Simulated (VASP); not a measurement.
Here is a VASP 6.6.1 calculation.

INCAR

```
ALGO     = Normal         # electronic algorithm
EDIFF    = 1E-7           # SCF threshold, eV
EDIFFG   = -0.04          # ionic threshold
ENCUT    = 680            # plane-wave cutoff, eV
GGA      = PE             # functional
GGA_COMPAT= F            
IBRION   = 2              # ionic algorithm
ISIF     = 3              # what is computed and relaxed
ISMEAR   = 0              # smearing method
ISPIN    = 2              # spin polarisation
LASPH    = T              # aspherical terms in the spheres
LCHARG   = F              # write CHGCAR
LMAXMIX  = 4              # l up to which the mixer works
LORBIT   = 11             # projections on sites
LREAL    = F              # projectors in reciprocal space
LWAVE    = F              # write WAVECAR
MAGMOM   = 0 4.61         # initial moments
NELM     = 200            # most SCF steps
NELMIN   = 4            
NSW      = 90             # ionic steps
PREC     = Accurate       # precision mode
SIGMA    = 0.1            # smearing width, eV
```

Contents of KPOINTS:

```
k-points
0
Gamma
  4 4 4
```

POSCAR

```
CsMn
1.0
    3.9160038254      0.0000000000      0.0000000000
    0.0000000000      3.9160038254      0.0000000000
    0.0000000000      0.0000000000      3.9160038254
Cs Mn
1 1
Direct
    0.0000000000      0.0000000000      0.0000000000
    0.5000000000      0.5000000000      0.5000000000
```

Potentials or basis: VASP PAW PBE potentials, release 64 (Cs_sv, Mn_sv).

Launch:

```bash
$ cat potpaw_PBE.64/Cs_sv/POTCAR potpaw_PBE.64/Mn_sv/POTCAR > POTCAR
$ mpirun -np 1 vasp_std > vasp.out
```

(1) Estimate the site moments.

(2) Predict the relaxed volume.

(3) What does it give for the relaxed cell?

(4) Predict the space group after relaxing (to 0.1 Å).

Answers

(1) Cs -0.01; Mn +3.98 μB.

(2) 43.23 Å³/atom.

(3) a = 4.422 Å, b = 4.422 Å, c = 4.422 Å, α = 90.00°, β = 90.00°, γ = 90.00°.

(4) Pm-3m (No. 221).

Caveat: the k points lie up to 0.36 Å⁻¹ apart in the final cell; the volume moved by over 15 % at a fixed basis, so the end points are rough.

Cost: the PBE cell relaxation behind this (2 atoms in its input) took 4 min on one MPI rank of AMD EPYC 7R13 (Zen 3). The host was shared with other jobs, which can slow a run.
